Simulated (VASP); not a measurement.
Write the native input for VASP 6.6.1 that does the following.

```yaml
Task: single point
Functional: PBE
Potentials_or_basis: VASP PAW PBE potentials, release 64 (Ni, Fe, Ge_d, S)
Cutoff: 520 eV
k_mesh: 7 × 7 × 7
Occupations: fermi-dirac, width 0.1 eV
Spin: no spin polarisation
Dipole_correction: no
k_mesh_for_the_DOS: 11 × 11 × 11
Occupations_for_the_DOS: tetrahedron
Further_INCAR_settings: ALGO = Normal; EDIFF = 1e-07; NBANDS = 43
```

The system is FeNi2GeS4.

```
Ni Fe Ge S
1.0
     0.00000    5.30092    0.00000
     5.30092    0.00000    0.00000
     2.65046    2.65046   -5.23124
Ni Fe Ge S
2 1 1 4
Cartesian
  2.6505 5.3009 -2.6156
  5.3009 2.6505 -2.6156
  0.0000 0.0000 0.0000
  2.6505 2.6505 0.0000
  1.3729 1.3729 -1.3026
  4.0234 6.5784 -3.9287
  3.9280 3.9280 -1.3026
  6.5784 4.0234 -3.9287
```

One way to write it, as run:

POSCAR

```
FeNi2GeS4
1.0
    0.0000000000      5.3009220000      0.0000000000
    5.3009220000      0.0000000000      0.0000000000
    2.6504610000      2.6504610000     -5.2312390000
Ni Fe Ge S
2 1 1 4
Direct
    0.7500000000      0.2500000000      0.5000000000
    0.2500000000      0.7500000000      0.5000000000
    0.0000000000      0.0000000000      0.0000000000
    0.5000000000      0.5000000000      0.0000000000
    0.1345000000      0.1345000000      0.2490000000
    0.8655000000      0.3835000000      0.7510000000
    0.6165000000      0.6165000000      0.2490000000
    0.3835000000      0.8655000000      0.7510000000
```

INCAR.step1

```
SYSTEM = FeNi2GeS4
ALGO = Normal
EDIFF = 1E-7
ENCUT = 520
GGA = PE
ISIF = 2
ISMEAR = -1
LASPH = .TRUE.
LCHARG = .TRUE.
LMAXMIX = 4
LREAL = .FALSE.
LWAVE = .FALSE.
NBANDS = 43
NELM = 60
PREC = Accurate
SIGMA = 0.1
```

KPOINTS.step1

```
k-points
0
G
  7 7 7
  0 0 0
```

INCAR.step2

```
SYSTEM = FeNi2GeS4
ALGO = Normal
EDIFF = 1E-7
ENCUT = 520
GGA = PE
ICHARG = 11
ISIF = 2
ISMEAR = -5
LASPH = .TRUE.
LCHARG = .FALSE.
LMAXMIX = 4
LORBIT = 11
LREAL = .FALSE.
LWAVE = .FALSE.
NBANDS = 43
NEDOS = 1001
NELM = 60
PREC = Accurate
SIGMA = 0.1
```

KPOINTS.step2

```
k-points
0
G
  11 11 11
  0 0 0
```

Potentials or basis: VASP PAW PBE potentials, release 64 (Ni, Fe, Ge_d, S).

The run is started by

```console
$ cat potpaw_PBE.64/Ni/POTCAR potpaw_PBE.64/Fe/POTCAR potpaw_PBE.64/Ge_d/POTCAR potpaw_PBE.64/S/POTCAR > POTCAR
$ cp INCAR.step1 INCAR
$ cp KPOINTS.step1 KPOINTS
$ mpirun -np 1 vasp_std > vasp.out
$ cp INCAR.step2 INCAR
$ cp KPOINTS.step2 KPOINTS
$ mpirun -np 1 vasp_std > vasp.out
```

It gave:

| Item | Value |
| --- | --- |
| Valence electrons inside the program's atomic spheres | Ni 9.25; Fe 6.92; Ge 12.47; S 3.67 |

Caveat: the run has no spin polarisation.

Wall time 6.3 min on 1 thread of Intel(R) Xeon(R) 6975P-C (Granite Rapids), on a shared host, peak memory 0.8 GiB.
